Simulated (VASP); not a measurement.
# HfTeSe5 (P3m1) in VASP: single point with PBE

Aim: the single point of HfTeSe5 with PBE.

All numbers are computed with VASP 6.6.1; they aren't measurements. Logs are shortened: lines on timing, memory, paths and dates and some standing lists are left out, and cuts for length are marked.

## 1. The cell of the first run

It takes space group P3m1 (No. 156, trigonal). Conventional cell: a = 3.787 Å, b = 3.787 Å, c = 16.086 Å, α = 90.00°, β = 90.00°, γ = 120.00°. Within 3.5 Å of Hf (site symmetry 3m) lie 6 Se at 2.69 Å. Te (site symmetry 3m) has 7 Se at 2.85 to 3.77 Å and 6 Te at 3.79 Å within 3.8 Å. Se (site symmetry 3m) has 3 Hf at 2.69 Å within 3.6 Å. Se (site symmetry 3m) has 3 Hf at 2.69 Å within 3.5 Å. Within 3.8 Å of Se (site symmetry 3m) lie 9 Se at 2.83 to 3.79 Å and 3 Te at 2.94 Å. Within 3.8 Å of Se (site symmetry 3m) lie 3 Te at 2.85 Å and 6 Se at 3.79 Å. Within 3.8 Å of Se (site symmetry 3m) lie 9 Se at 2.83 to 3.79 Å and 1 Te at 3.77 Å.

## 2. Single point, PBE

INCAR

```
PREC     = Accurate       # precision mode
ENCUT    = 500            # plane-wave cutoff, eV
EDIFF    = 1E-6           # SCF threshold, eV
ISMEAR   = 0              # smearing method
SIGMA    = 0.1            # smearing width, eV
LREAL    = F              # projectors in reciprocal space
LASPH    = T              # aspherical terms in the spheres
NELM     = 120            # most SCF steps
ALGO     = Normal         # electronic algorithm
ISIF     = 2              # what is computed and relaxed
LWAVE    = F              # write WAVECAR
LCHARG   = F              # write CHGCAR
GGA      = PE             # functional
NBANDS   = 32             # bands
GGA_COMPAT= F
```

KPOINTS

```
regular mesh
0
Gamma
  6 6 1
```

POSCAR

```
HfTeSe5
1.0
    3.7868030517      0.0000000000      0.0000000000
   -1.8934015259      3.2794676419      0.0000000000
    0.0000000000      0.0000000000     16.0858654387
Hf Te Se
1 1 5
Direct
    0.0000000000      0.0000000000      0.9887503000
    0.0000000000      0.0000000000      0.4224291082
    0.3333333333      0.6666666667      0.0865125717
    0.6666666667      0.3333333333      0.8913909752
    0.3333333333      0.6666666667      0.5450814275
    0.6666666667      0.3333333333      0.3088111586
    0.0000000000      0.0000000000      0.6570244588
```

Potentials or basis: VASP PAW PBE potentials, release 64 (Hf_pv, Te, Se).

Started as:

```console
$ cat potpaw_PBE.64/Hf_pv/POTCAR potpaw_PBE.64/Te/POTCAR potpaw_PBE.64/Se/POTCAR > POTCAR
$ mpirun -np 1 vasp_std > vasp.out
```

OUTCAR:

```text
PREC = Accurate
   ENCUT = 500
   EDIFF = 1E-6
   ISMEAR = 0
   LREAL = F
   LASPH = T
   NELM = 120
   ISIF = 2
   GGA = PE

 ion  position               nearest neighbor table
   1  0.000  0.000  0.989-   4 2.69   4 2.69   4 2.69   3 2.69   3 2.69   3 2.69
   2  0.000  0.000  0.422-   6 2.85   6 2.85   6 2.85   5 2.94   5 2.94   5 2.94
   3  0.333  0.667  0.087-   1 2.69   1 2.69   1 2.69
   4  0.667  0.333  0.891-   1 2.69   1 2.69   1 2.69
   5  0.333  0.667  0.545-   2 2.94   2 2.94   2 2.94
   6  0.667  0.333  0.309-   2 2.85   2 2.85   2 2.85
   7  0.000  0.000  0.657-

  LATTYP: Found a hexagonal cell.
 ALAT       =     3.7868030517
 C/A-ratio  =     4.2478748483

  Lattice vectors:

 A1 = (   3.7868030517,   0.0000000000,   0.0000000000)
 A2 = (  -1.8934015259,   3.2794676419,   0.0000000000)
 A3 = (   0.0000000000,   0.0000000000,  16.0858654387)

Analysis of symmetry for initial positions (statically):
=====================================================================
 Subroutine PRICEL returns:
 Original cell was already a primitive cell.

 Routine SETGRP: Setting up the symmetry group for a
 hexagonal supercell.

 Subroutine GETGRP returns: Found  6 space group operations
 (whereof  6 operations were pure point group operations)
 out of a pool of 24 trial point group operations.

The static configuration has the point symmetry C_3v.

Analysis of symmetry for dynamics (positions and initial velocities):
=====================================================================
 Subroutine PRICEL returns:
 Original cell was already a primitive cell.

 Routine SETGRP: Setting up the symmetry group for a
 hexagonal supercell.

 Subroutine GETGRP returns: Found  6 space group operations
 (whereof  6 operations were pure point group operations)
 out of a pool of 24 trial point group operations.

The dynamic configuration has the point symmetry C_3v.

 Subroutine INISYM returns: Found  6 space group operations
 (whereof  6 operations are pure point group operations),
 and found     1 'primitive' translations

----------------------------------------------------------------------------------------

                                     Primitive cell

  volume of cell :     199.7655

  direct lattice vectors                    reciprocal lattice vectors
     3.786803052  0.000000000  0.000000000     0.264074996  0.152463770  0.000000000
    -1.893401526  3.279467642  0.000000000     0.000000000  0.304927540  0.000000000
[... 83 lines left out ...]
   ISIF   =      2    stress and relaxation
   ISYM   =      2    0-nonsym 1-usesym 2-fastsym
   POTIM  = 0.5000    time-step for ionic-motion
   TEBEG  =    0.0;   TEEND  =   0.0 temperature during run
   PSTRESS=    0.0 pullay stress
   NELECT =      46.0000    total number of electrons
   NUPDOWN=      -1.0000    fix difference up-down
   EMIN   =  10.00;   EMAX   =-10.00  energy-range for DOS
   EFERMI =   0.00;   METHOD = LEGACY
   ISMEAR =     0;   SIGMA  =   0.10  broadening in eV -4-tet -1-fermi 0-gaus
   EFERMI_NEDOS =   21; number of points for ismear=-14 and -15
   IALGO  =     38    algorithm
   IMIX   =      4    mixing-type and parameters
     AMIX     =   0.40;   BMIX     =  1.00
     AMIX_MAG =   1.60;   BMIX_MAG =  1.00
  volume/ion in A,a.u.               =      28.54       192.58
  Fermi-wavevector in a.u.,A,eV,Ry     =   1.003430  1.896209 13.699334  1.006873
  Thomas-Fermi vector in A             =   2.135982
   LORBIT       =      0    0 simple, 1 ext, 2 COOP (PROOUT), +10 PAW based schemes
   GGA     = PE    functional components
   LHFCALC =     F    Hartree Fock is set to
   AEXX    =    0.0000 exact exchange contribution
   IVDW    =     0    specifies the selected vdW correction
   LEPSILON=     F    determine dielectric tensor
   LRPA    =     F    only Hartree local field effects (RPA)
 non-spin polarized calculation
 Gauss-broadening in eV      SIGMA  =   0.10
  energy-cutoff  :      500.00
  volume of cell :      199.77
 maximum number of plane-waves:      5097
 NGX is ok and might be reduce to    28

 number of electron      45.9999998 magnetization

 Free energy of the ion-electron system (eV)
  ---------------------------------------------------
  ext. energy  EPLUGINS =         0.00000000
  ---------------------------------------------------
  free energy    TOTEN  =       -32.85563698 eV

  energy without entropy =      -32.81428631  energy(sigma->0) =      -32.83496165

 E-fermi :   3.2030     XC(G=0):  -8.9219

 val. band max:        3.2025526917   @ k =   0.3333  -0.0000   0.0000
 cond. band min:       3.2034235283   @ k =   0.1667   0.1667   0.0000
 fundamental gap:      0.0008708366
 Fermi energy:         3.2030113020

 k-point     1 :       0.0000    0.0000    0.0000
  band No.  band energies     occupation
      1     -28.4254      2.00000
      2     -28.3558      2.00000
      3     -28.3558      2.00000
      4     -12.1675      2.00000
      5     -10.9990      2.00000
      6     -10.3145      2.00000
[... 234 lines left out ...]
     31       7.8158      0.00000
     32       7.8478      0.00000

------------------------ aborting loop because EDIFF is reached ----------------------------------------

  FORCE on cell =-STRESS in cart. coord.  units (eV):
  Direction    XX          YY          ZZ          XY          YZ          ZX
  --------------------------------------------------------------------------------------
  -------------------------------------------------------------------------------------
  Total       -0.1822946     -0.1822946     -0.1758950      0.0000000      0.0000000      0.0000000
  in kB       -1.4620560     -1.4620560     -1.4107292      0.0000000      0.0000000      0.0000000
  external PRESSURE =      -1.4449470 kB  Pullay stress =       0.0000000 kB

 VOLUME and BASIS-vectors are now :
 -----------------------------------------------------------------------------
  energy-cutoff  :      500.00
  volume of cell :      199.77
      direct lattice vectors                 reciprocal lattice vectors
     3.786803052  0.000000000  0.000000000     0.264074996  0.152463770  0.000000000
    -1.893401526  3.279467642  0.000000000     0.000000000  0.304927540  0.000000000
     0.000000000  0.000000000 16.085865439     0.000000000  0.000000000  0.062166379

 POSITION                                       TOTAL-FORCE (eV/Angst)
 -----------------------------------------------------------------------------------
      0.00000      0.00000     15.90490         0.000000     -0.000000     -0.010805
      0.00000      0.00000      6.79514        -0.000000      0.000000      0.012248
     -0.00000      2.18631      1.39163        -0.000000      0.000000     -0.038279
      1.89340      1.09316     14.33880         0.000000     -0.000000      0.053522
     -0.00000      2.18631      8.76811         0.000000     -0.000000     -0.012655
      1.89340      1.09316      4.96749        -0.000000      0.000000     -0.000833
      0.00000      0.00000     10.56881         0.000000      0.000000     -0.003199
 -----------------------------------------------------------------------------------
    total drift:                               -0.000000      0.000000      0.000676

  FREE ENERGIE OF THE ION-ELECTRON SYSTEM (eV)
  ---------------------------------------------------
  free  energy   TOTEN  =       -32.8556369841 eV

  energy  without entropy=      -32.8142863083  energy(sigma->0) =      -32.83496165
```

stdout:

```text
POSCAR found type information on POSCAR HfTeSe
 POSCAR found :  3 types and       7 ions
 scaLAPACK will be used
 LDA part: xc-table for (Slater+PW92), standard interpolation
 POSCAR, INCAR and KPOINTS ok, starting setup
 FFT: planning ... GRIDC
 FFT: planning ... GRID_SOFT
 FFT: planning ... GRID
 WAVECAR not read
 entering main loop
```

It took 2.1 min on 1 thread of Intel Xeon 8481C, shared host; peak memory 0.31 GiB.

What came out:

| Quantity | Value |
| --- | --- |
| Free energy | -32.8556 eV |
| Pressure | -0.1 GPa |
| Largest force | 0.054 eV/Å |
| Band gap on the k mesh | zero (bands 23 and 24 overlap by 0.32 eV) |

Forces on the atoms (eV/Å):
```
Hf   0.000  0.000 -0.011
Te   0.000  0.000  0.012
Se   0.000  0.000 -0.038
Se   0.000  0.000  0.054
Se   0.000  0.000 -0.013
Se   0.000  0.000 -0.001
Se   0.000  0.000 -0.003
```

Levels at points of the mesh, in eV from the Fermi level:
```tsv
k point	band 21	band 22	band 23	band 24	band 25	band 26
(0.00, 0.00, 0.00)	-0.35	-0.35	0.20	0.20	1.00	1.00
(0.50, 0.00, 0.00)	-1.50	-0.76	-0.47	-0.12	0.33	1.36
```

Caveat: the k points lie up to 0.39 Å⁻¹ apart; spin-orbit coupling is left out, which moves the levels of the heavy elements; this functional lacks dispersion, which binds layers or chains, so the pressure and a relaxed spacing across them are unreliable.
